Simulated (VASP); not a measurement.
# TiSi16 (a cell with a defect) in VASP: further runs, part 2 of 3

VASP 6.6.1. The steps go on from the part before.

**3. Single point, PBEsol**

File INCAR:

```
PREC = Accurate
ENCUT = 520
EDIFF = 1E-6
ISMEAR = -1
SIGMA = 0.02
LREAL = Auto
LASPH = T
NELM = 80
ALGO = Normal
ISIF = 2
LWAVE = F
LCHARG = F
GGA = PS
NBANDS = 52
```

File KPOINTS:

```
Automatic mesh
0
Gamma
  2 2 2
```

File POSCAR:

```
TiSi16
1.0
    0.0000000000      5.4300000000      5.4300000000
    5.4300000000      0.0000000000      5.4300000000
    5.4300000000      5.4300000000      0.0000000000
Si Ti
16 1
Direct
   -0.0012995396     -0.0134630755     -0.0018534991
    0.1425157459      0.0731212707      0.1416879374
   -0.0008395028     -0.0146825967      0.5160982505
    0.1120527624      0.1379971455      0.6243395028
    0.0187619705      0.4443407919      0.0183698895
    0.1137683241      0.6126740331      0.1136348066
   -0.0286835175      0.5111343462      0.5082129834
    0.1144742173      0.6113011050      0.6594854512
    0.5169357274     -0.0156224678     -0.0010668508
    0.6248127072      0.1370147330      0.1121635359
    0.4824474217      0.0512282689      0.4824428177
    0.6251662063      0.1360015654      0.6250921731
    0.5082558932      0.5101899632     -0.0281800184
    0.6597287293      0.6101819521      0.1148320442
    0.5086969613      0.5090829650      0.5090844383
    0.6064557090      0.6778188766      0.6070772560
    0.2830516575      0.6507529466      0.2827400552
```

Potentials or basis: VASP PAW PBE potentials, release 64 (Si, Ti_sv).

Command:

```bash
> cat potpaw_PBE.64/Si/POTCAR potpaw_PBE.64/Ti_sv/POTCAR > POTCAR
> mpirun -np 1 vasp_std > vasp.out
```

OUTCAR:

```text
PREC = Accurate
   ENCUT = 520
   EDIFF = 1E-6
   ISMEAR = -1
   LREAL = Auto
   LASPH = T
   NELM = 80
   ISIF = 2
   GGA = PS

 ion  position               nearest neighbor table
   1  0.999  0.987  0.998-   6 2.35   4 2.35  10 2.35   2 2.36
   2  0.143  0.073  0.142-   5 2.33   1 2.36   9 2.36   3 2.36  17 2.65
   3  0.999  0.985  0.516-   8 2.35   4 2.35  12 2.35   2 2.36
   4  0.112  0.138  0.624-  11 2.34   7 2.34   1 2.35   3 2.35
   5  0.019  0.444  0.018-   6 2.27  14 2.27   8 2.27   2 2.33
   6  0.114  0.613  0.114-   5 2.27   1 2.35  17 2.43  13 2.48   7 2.48
   7  0.971  0.511  0.508-  16 2.31   4 2.34   6 2.48   8 2.48  17 2.54
   8  0.114  0.611  0.659-   5 2.27   3 2.35  17 2.43  15 2.48   7 2.48
   9  0.517  0.984  0.999-  14 2.35  10 2.35  12 2.35   2 2.36
  10  0.625  0.137  0.112-  11 2.34  13 2.34   1 2.35   9 2.35
  11  0.482  0.051  0.482-  12 2.33  10 2.34   4 2.34  16 2.34
  12  0.625  0.136  0.625-  11 2.33  15 2.34   9 2.35   3 2.35
  13  0.508  0.510  0.972-  16 2.31  10 2.34   6 2.48  14 2.48  17 2.54
  14  0.660  0.610  0.115-   5 2.27   9 2.35  17 2.43  15 2.48  13 2.48
  15  0.509  0.509  0.509-  16 2.31  12 2.34   8 2.48  14 2.48  17 2.54
  16  0.606  0.678  0.607-  15 2.31   7 2.31  13 2.31  11 2.34
[... 209 lines left out ...]
      3     -26.2691      2.00000
      4     -26.2678      2.00000
      5      -5.7483      2.00000
      6      -3.5324      2.00000
[... 413 lines left out ...]
     49       9.7870      0.00000
     50      10.3722      0.00000
 [bands above 50 left out]

------------------------ aborting loop because EDIFF is reached ----------------------------------------

  FORCE on cell =-STRESS in cart. coord.  units (eV):
  Direction    XX          YY          ZZ          XY          YZ          ZX
  --------------------------------------------------------------------------------------
  -------------------------------------------------------------------------------------
  Total        4.5769356      4.5113708      4.5883488      1.1243743      1.1374294     -1.0920449
  in kB       22.9010766     22.5730179     22.9581834      5.6258999      5.6912224     -5.4641373
  external PRESSURE =      22.8107593 kB  Pullay stress =       0.0000000 kB

 VOLUME and BASIS-vectors are now :
 -----------------------------------------------------------------------------
  energy-cutoff  :      520.00
  volume of cell :      320.21
      direct lattice vectors                 reciprocal lattice vectors
     0.000000000  5.430000000  5.430000000    -0.092081031  0.092081031  0.092081031
     5.430000000  0.000000000  5.430000000     0.092081031 -0.092081031  0.092081031
     5.430000000  5.430000000  0.000000000     0.092081031  0.092081031 -0.092081031

 POSITION                                       TOTAL-FORCE (eV/Angst)
 -----------------------------------------------------------------------------------
     10.77683     10.84288     10.77984        -0.072544      0.037061     -0.072966
      1.16641      1.54323      1.17091         0.010071     -0.009516     -0.005934
      8.15269      8.22786     10.77571        -0.036766      0.069010     -0.070946
      4.13949      3.99861      1.35777        -0.099981      0.099415     -0.042895
      2.51252      0.20163      2.51465        -0.067949      0.068377     -0.062645
      3.94386      1.23480      3.94458        -0.094875      0.110676     -0.095352
[... 9 lines left out ...]
      6.97699      6.58948      6.97361        -0.078533      0.079789     -0.080384
      5.06887      3.07225      5.07056         1.163594     -1.149705      1.149228
 -----------------------------------------------------------------------------------
    total drift:                                0.003954     -0.004558      0.004472

  FREE ENERGIE OF THE ION-ELECTRON SYSTEM (eV)
  ---------------------------------------------------
  free  energy   TOTEN  =       -97.3207756126 eV

  energy  without entropy=      -97.2997871685  energy(sigma->0) =      -97.31028139
```

OSZICAR:

```text
N       E                     dE             d eps       ncg     rms          rms(c)
DAV:   1     0.335954561357E+03    0.33595E+03   -0.30815E+04   840   0.126E+03
DAV:   2    -0.629790781434E+02   -0.39893E+03   -0.38058E+03   964   0.247E+02
DAV:   3    -0.981646004778E+02   -0.35186E+02   -0.34116E+02  1212   0.657E+01
DAV:   4    -0.100736410306E+03   -0.25718E+01   -0.25430E+01  1248   0.154E+01
DAV:   5    -0.100803299035E+03   -0.66889E-01   -0.66833E-01  1080   0.245E+00    0.189E+01
DAV:   6    -0.100448576579E+03    0.35472E+00   -0.21031E+01  1096   0.220E+01    0.174E+01
DAV:   7    -0.982158887740E+02    0.22327E+01   -0.30188E+01  1124   0.277E+01    0.974E+00
DAV:   8    -0.974170365151E+02    0.79885E+00   -0.19289E+00  1012   0.616E+00    0.279E+00
DAV:   9    -0.973241160332E+02    0.92920E-01   -0.44671E-01  1248   0.264E+00    0.719E-01
DAV:  10    -0.973209374815E+02    0.31786E-02   -0.30676E-02  1112   0.667E-01    0.472E-01
DAV:  11    -0.973210226383E+02   -0.85157E-04   -0.77735E-03  1032   0.394E-01    0.235E-01
DAV:  12    -0.973207639418E+02    0.25870E-03   -0.21385E-03  1040   0.219E-01    0.835E-02
DAV:  13    -0.973207697949E+02   -0.58531E-05   -0.28746E-04  1152   0.692E-02    0.375E-02
DAV:  14    -0.973207746424E+02   -0.48475E-05   -0.55342E-05   976   0.300E-02    0.138E-02
DAV:  15    -0.973207756126E+02   -0.97023E-06   -0.88547E-06   968   0.124E-02
   1 F= -.97320776E+02 E0= -.97310281E+02  d E =-.209884E-01
```

Run time: 4.6 min. Hardware: 1 thread of Intel Xeon Platinum 8259CL at 2.50GHz (Skylake/Cascade Lake), shared host; peak memory 0.49 GiB.

What came out:

| Item | Value |
| --- | --- |
| Free energy | -97.3208 eV |
| Pressure | 2.3 GPa |
| Largest force | 1.999 eV/Å |
| Band gap on the k mesh | zero (bands 38 and 39 overlap by 0.30 eV) |

Forces on the atoms (eV/Å):
```
Si  -0.073  0.037 -0.073
Si   0.010 -0.010 -0.006
Si  -0.037  0.069 -0.071
Si  -0.100  0.099 -0.043
Si  -0.068  0.068 -0.063
Si  -0.095  0.111 -0.095
Si  -0.106  0.111  0.048
Si  -0.117  0.091 -0.097
Si  -0.074  0.074 -0.040
Si  -0.033  0.097 -0.092
Si  -0.126  0.125 -0.128
Si  -0.097  0.032 -0.091
Si   0.037  0.108 -0.100
Si  -0.097  0.094 -0.116
Si  -0.109 -0.037 -0.103
Si  -0.079  0.080 -0.080
Ti   1.164 -1.150  1.149
```

Stress tensor (GPa, compression positive):
```
 2.29  0.56 -0.55
 0.56  2.26  0.57
-0.55  0.57  2.30
```

Levels at points of the mesh, in eV from the Fermi level:
```tsv
k point	band 34	band 35	band 36	band 37	band 38	band 39	band 40	band 41	band 42	band 43
(0.00, 0.00, 0.00)	-1.13	-1.13	-0.69	-0.62	-0.26	-0.26	-0.03	-0.03	0.09	0.50
(0.50, 0.00, 0.00)	-1.63	-1.31	-1.26	-0.31	-0.01	0.13	0.59	0.63	0.73	0.91
(0.00, 0.50, 0.00)	-2.07	-1.28	-1.27	-0.23	-0.23	-0.22	0.69	0.71	0.71	1.22
(0.00, 0.00, 0.50)	-1.63	-1.31	-1.25	-0.31	-0.01	0.13	0.59	0.63	0.73	0.91
(0.50, 0.50, 0.50)	-1.63	-1.30	-1.25	-0.31	-0.01	0.13	0.59	0.62	0.73	0.90
(0.50, 0.50, 0.00)	-2.00	-1.81	-1.72	-0.26	0.04	0.32	0.71	0.89	1.01	1.38
(0.00, 0.50, 0.50)	-2.00	-1.81	-1.72	-0.26	0.04	0.32	0.71	0.89	1.01	1.37
(0.50, 0.00, 0.50)	-2.00	-1.81	-1.72	-0.26	0.03	0.32	0.71	0.89	1.01	1.38
```

Caveat: the k points lie up to 0.50 Å⁻¹ apart; the PAW data sets were made with another functional, which shifts forces and pressure a little.

(Continued in part 3 of 3.)
